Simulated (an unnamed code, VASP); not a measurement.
Two plane-wave programs on CdGe3

```
CELL_PARAMETERS angstrom
-2.11833 2.11833 4.58686
2.11833 -2.11833 4.58686
2.11833 2.11833 -4.58686
ATOMIC_POSITIONS crystal
Cd 0.00000 0.00000 0.00000
Ge 0.50000 0.50000 0.00000
Ge 0.25000 0.75000 0.50000
Ge 0.75000 0.25000 0.50000
```

Alike in both runs: functional PBE; k mesh 14 × 14 × 14; occupations gaussian, width 0.1 eV; no spin polarisation.

The unnamed code relaxed the structure, and its values are those at the end. VASP's run is a single point on that final structure, the one shown.

```csv
,VASP,unnamed code
version,VASP 6.6.1,unnamed code
potentials or method,"VASP PAW PBE potentials, release 64 (Cd, Ge_d)","scalar-relativistic, plane waves, PAW"
plane-wave cutoff (eV),520,420
valence electrons in the cell,54,62
```

```tsv
	VASP	unnamed code	unnamed code less VASP
gap on the k mesh at the Fermi level (eV)	none	none	-
pressure (GPa)	0.1	0.0	-0.14
```

A gap of «none» marks a metal or a gap that the smearing closes. VASP's potentials hold 54 valence electrons a cell and the unnamed code's 62, so a difference there can come from the potentials and not from the codes.
